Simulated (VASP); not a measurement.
# Au: single point with r2SCAN

The system is Au, a slab with vacuum.

```
Au
1.0
     2.89029    0.00000    0.00000
     0.00000    4.86472    0.00000
     0.00000    0.00000   26.68098
Au
10
Direct
  0.00000 0.75000 0.28110
  0.00000 0.25000 0.34364
  0.50000 0.75000 0.37491
  0.50000 0.25000 0.43746
  0.00000 0.75000 0.46873
  0.00000 0.25000 0.53127
  0.50000 0.75000 0.56254
  0.50000 0.25000 0.62509
  0.00000 0.75000 0.65636
  0.00000 0.25000 0.71890
```

```
Program             : VASP 6.6.1
Task                : single point
Functional          : r2SCAN
Potentials or basis : VASP PAW PBE potentials, release 64 (Au)
Cutoff              : 520 eV
k mesh              : 12 × 7 × 1
Occupations         : gaussian, width 0.1 eV
Spin                : no spin polarisation
```

```json
{"Largest force": "0.556 eV/Å", "Band gap on the k mesh": "zero (bands 55 and 56 overlap by 3.37 eV)"}
```

Forces on the atoms (eV/Å):
```
Au   0.000  0.000  0.556
Au   0.000  0.000 -0.352
Au   0.000  0.000 -0.273
Au   0.000  0.000  0.054
Au   0.000  0.000 -0.017
Au   0.000  0.000  0.017
Au   0.000  0.000 -0.054
Au   0.000  0.000  0.273
Au   0.000  0.000  0.352
Au   0.000  0.000 -0.556
```

Levels at points of the mesh, in eV from the Fermi level:
```
           k point  band 51  band 52  band 53  band 54  band 55  band 56  band 57  band 58  band 59  band 60
(0.00, 0.00, 0.00)    -1.98    -1.98    -1.97    -1.83    -1.22     0.05     0.45     1.64     1.79     2.62
(0.50, 0.00, 0.00)    -0.12    -0.05     0.27     0.33     0.73     1.73     2.48     2.67     3.70     4.34
```

Wall time 32 min on 4 MPI ranks on Oxide Virtual Turin-like Processor, on a shared host, peak memory 0.75 GiB a rank.

Caveat: the PAW data sets were made with another functional, which shifts forces and pressure a little; spin-orbit coupling is left out, which moves the levels of the heavy elements.
